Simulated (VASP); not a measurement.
A run of VASP 6.6.1:

Contents of INCAR:

```
PREC     = Accurate       # precision mode
ENCUT    = 520            # plane-wave cutoff, eV
EDIFF    = 1E-6           # SCF threshold, eV
ISMEAR   = 0              # smearing method
SIGMA    = 0.03           # smearing width, eV
LREAL    = Auto         
LASPH    = True           # aspherical terms in the spheres
NELM     = 120            # most SCF steps
ALGO     = Normal         # electronic algorithm
ISIF     = 2              # what is computed and relaxed
LWAVE    = False          # write WAVECAR
LCHARG   = False          # write CHGCAR
GGA      = PE             # functional
IVDW     = 12             # dispersion correction
NBANDS   = 160            # bands
GGA_COMPAT= False        
NELMDL   = -8
```

File KPOINTS:

```
Automatic mesh
0
Gamma
  1 1 1
```

POSCAR

```
AlSi48H25C3
1.0
    7.6805938572      7.6805938572      0.0000000000
   -7.6805938572      7.6805938572      0.0000000000
    0.0000000000      0.0000000000     23.4276500000
Si H Al C
48 25 1 3
Direct
    0.6929969500      0.3027671400      0.4075218400
    0.8173491700      0.6788254100      0.4105990500
    0.0630257400      0.9413926600      0.4074858900
    0.3035638700      0.1957646100      0.4321084200
    0.9668895500      0.5362963900      0.4395101700
    0.2120104000      0.7883394200      0.4267826800
    0.4578619100      0.0324966500      0.4439787400
    0.5464832500      0.4493030000      0.4274019100
    0.8784194400      0.3883205300      0.3769950900
    0.8772380200      0.8700452300      0.3742837400
    0.1383418000      0.1264789100      0.3746611100
    0.3797531300      0.3639937700      0.3778066900
    0.1150844000      0.6258172200      0.3772004000
    0.3733177900      0.8900955200      0.3774627200
    0.6051081900      0.1176000500      0.3797270900
    0.6247511100      0.6160431600      0.3767842100
    0.0004956600      0.2512032700      0.3228496900
    0.0058752800      0.7467496100      0.3119162500
    0.2531961000     -0.0017767000      0.3120953400
    0.4990433200      0.2485349400      0.3147530300
    0.2503749600      0.4978371900      0.3251390400
    0.4982440700      0.7528888900      0.3244521700
    0.7445586100      0.0020266600      0.3231100200
    0.7516387200      0.4998635900      0.3133038100
    0.8730745700      0.1259227700      0.2644674300
    0.8763130100      0.6250764500      0.2566577400
    0.1258930100      0.8763460600      0.2564029900
    0.3761554900      0.1252443000      0.2564757800
    0.1264502300      0.3750221300      0.2637425300
    0.3743313500      0.6250551900      0.2653057500
    0.6249292100      0.8734094300      0.2636062000
    0.6224805100      0.3753220500      0.2585952800
    0.7502776900      0.2496532800      0.2030904500
    0.7485002300      0.7515996600      0.2022977500
   -0.0032330100      0.0030346000      0.2028139400
    0.2486278800      0.2518473000      0.2022838700
    0.0031232600      0.4975505600      0.2022654500
    0.2524007200      0.7476012500      0.2026281700
    0.5022162300     -0.0029349800      0.2021859900
    0.4970608800      0.5025965500      0.2032030200
    0.8750000000      0.3750000000      0.1455075500
    0.8750000000      0.8750000000      0.1455075500
    0.1250000000      0.1250000000      0.1455075500
    0.3750000000      0.3750000000      0.1455075500
    0.1250000000      0.6250000000      0.1455075500
    0.3750000000      0.8750000000      0.1455075500
    0.6250000000      0.1250000000      0.1455075500
    0.6250000000      0.6250000000      0.1455075500
    0.9516281900      0.2983718100      0.1067115100
    0.7983718100      0.4516281900      0.1067115100
    0.9516281900      0.7983718100      0.1067115100
    0.7983718100      0.9516281900      0.1067115100
    0.2016281900      0.0483718100      0.1067115100
    0.0483718100      0.2016281900      0.1067115100
    0.4516281900      0.2983718100      0.1067115100
    0.2983718100      0.4516281900      0.1067115100
    0.2016281900      0.5483718100      0.1067115100
    0.0483718100      0.7016281900      0.1067115100
    0.4516281900      0.7983718100      0.1067115100
    0.2983718100      0.9516281900      0.1067115100
    0.7016281900      0.0483718100      0.1067115100
    0.5483718100      0.2016281900      0.1067115100
    0.7016281900      0.5483718100      0.1067115100
    0.5483718100      0.7016281900      0.1067115100
    0.2569721100      0.5392170500      0.5529185700
    0.3966204000      0.5681498000      0.5169438600
    0.3819816400      0.6066971200      0.5905773200
    0.2480860000      0.8788368700      0.6256360700
    0.1388776800      0.9379583800      0.5758839600
    0.2958445300      0.9798260500      0.5700435000
    0.3140109100      0.2928334200      0.5286321300
    0.1679141600      0.3202926900      0.4962831200
    0.2009552500      0.1740283000      0.5276427200
    0.2658793100      0.7663032500      0.5283125800
    0.3334296400      0.6055280700      0.5494506400
    0.2334235400      0.9032074000      0.5806113000
    0.2401162900      0.2508676500      0.5032285900
```

Potentials or basis: VASP PAW PBE potentials, release 64 (Si, H, Al, C).

Command:

```console
$ cat potpaw_PBE.64/Si/POTCAR potpaw_PBE.64/H/POTCAR potpaw_PBE.64/Al/POTCAR potpaw_PBE.64/C/POTCAR > POTCAR
$ mpirun -np 1 vasp_gam > vasp.out
```

Hardware: 1 thread of AMD EPYC 7R13, on a shared host.

Question: Estimate the wall time of this run.

Answer: Run time: 47 min on 1 thread of AMD EPYC 7R13, on a shared host, peak memory 2 GiB. Counts: scf iterations 31, k points 1.
